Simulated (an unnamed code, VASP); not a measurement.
## One calculation of SiW, two programs

```
W Si
1.0
     0.00000    2.76318    2.76318
     2.76318    0.00000    2.76318
     2.76318    2.76318    0.00000
W Si
1 1
Direct
  0.00000 0.00000 0.00000
  0.25000 0.25000 0.25000
```

Alike in both runs: task single point; functional r2SCAN; k mesh 14 × 14 × 14; occupations gaussian, width 0.1 eV; no spin polarisation.

|  | VASP | unnamed code |
| --- | --- | --- |
| version | VASP 6.6.1 | unnamed code |
| potentials or method | VASP PAW PBE potentials, release 64 (W_sv, Si) | scalar-relativistic, plane waves, PAW |
| plane-wave cutoff (eV) | 520 | 500 |
| valence electrons in the cell | 18 | 18 |

```tsv
	VASP	unnamed code	unnamed code less VASP
gap on the k mesh at the Fermi level (eV)	none	none	-
pressure (GPa)	1.9	1.9	-0.05
```

VASP's potentials were made for PBE, not for r2SCAN. A gap of «none» marks a metal or a gap that the smearing closes.

Spin-orbit coupling is off throughout.

How long it took:

- unnamed code: 24 s of wall time on 1 thread of an Intel Xeon at 2.5 GHz (Skylake/Cascade Lake), started by `dft run input.yaml --threads 1 --pin off --max-ram 2560MiB --backend cpu --events-out ev --progress --plain --runs-dir out`.

Each run was timed once on a shared host, so it is rough. A time includes anything else that the run computed. The unnamed code was a development build. These times show the scale of the cost.
